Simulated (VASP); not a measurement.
Here is a VASP 6.6.1 calculation.

Contents of POSCAR:

```
CoO
1.0
    2.6660702605      0.0000000000      0.0000000000
    0.0000000000      2.6660702605      0.0000000000
    0.0000000000      0.0000000000      2.6660702605
Co O
1 1
Direct
    0.0000000000      0.0000000000      0.0000000000
    0.5000000000      0.5000000000      0.5000000000
```

INCAR.step1

```
SYSTEM = CoO
ALGO = Normal ; EDIFF = 1E-5
ENCUT = 660 ; GGA = PE
GGA_COMPAT = .False. ; ISMEAR = 0
LASPH = .True. ; LCHARG = .False.
LDAU = .True. ; LDAUJ = 0 0
LDAUL = 2 -1 ; LDAUTYPE = 2
LDAUU = 3.32 0 ; LMAXMIX = 4
LREAL = .False. ; LWAVE = .True.
NBANDS = 18 ; NELM = 200
PREC = Accurate ; SIGMA = 0.02
```

File INCAR.step2:

```
SYSTEM = CoO
ALGO = Normal ; EDIFF = 1E-6
ENCUT = 660 ; GGA_COMPAT = .False.
ISIF = 2 ; ISMEAR = 0
ISTART = 1 ; LASPH = .True.
LCHARG = .False. ; LDAU = .True.
LDAUJ = 0 0 ; LDAUL = 2 -1
LDAUPRINT = 1 ; LDAUTYPE = 2
LDAUU = 3.32 0 ; LMAXMIX = 4
LMIXTAU = .True. ; LREAL = .False.
LWAVE = .False. ; METAGGA = R2SCAN
NBANDS = 18 ; NELM = 200
PREC = Accurate ; SIGMA = 0.02
```

KPOINTS

```
k-points
0
Gamma
  10 10 10
  0 0 0
```

Potentials or basis: VASP PAW PBE potentials, release 64 (Co_sv, O).

The run is started by

```sh
$ cat potpaw_PBE.64/Co_sv/POTCAR potpaw_PBE.64/O/POTCAR > POTCAR
$ cp INCAR.step1 INCAR
$ mpirun -np 1 vasp_std > vasp.out
$ cp INCAR.step2 INCAR
$ mpirun -np 1 vasp_std > vasp.out
```

Question: Predict the pressure.

Answer: -28.6 GPa.

Question: What does it give for the band gap on the k mesh?

Answer: Zero (an odd number of electrons rules out a gap without spin polarisation).

Eigenvalues of the final occupation matrices:
```
    site  spin  trace               eigenvalues
site 1 d     1   3.45  0.55 0.55 0.55 0.90 0.90
site 1 d     2   3.45  0.55 0.55 0.55 0.90 0.90
```

Caveat: the cell stands under tension; the PAW data sets were made with another functional, which shifts forces and pressure a little; an odd number of electrons without spin polarisation forces a metal; a magnetic or distorted state may lie lower; the run has no spin polarisation; U without spin polarisation on a metal has little footing. Spin polarisation is off, so any magnetic state and its effect on volume and gap are missing.

Timing: the r2SCAN+U single point behind this (2 atoms in its input) took 63 s on one MPI rank of Intel Xeon Platinum 8259CL (Skylake/Cascade Lake). The host was shared with other jobs, which can slow a run.
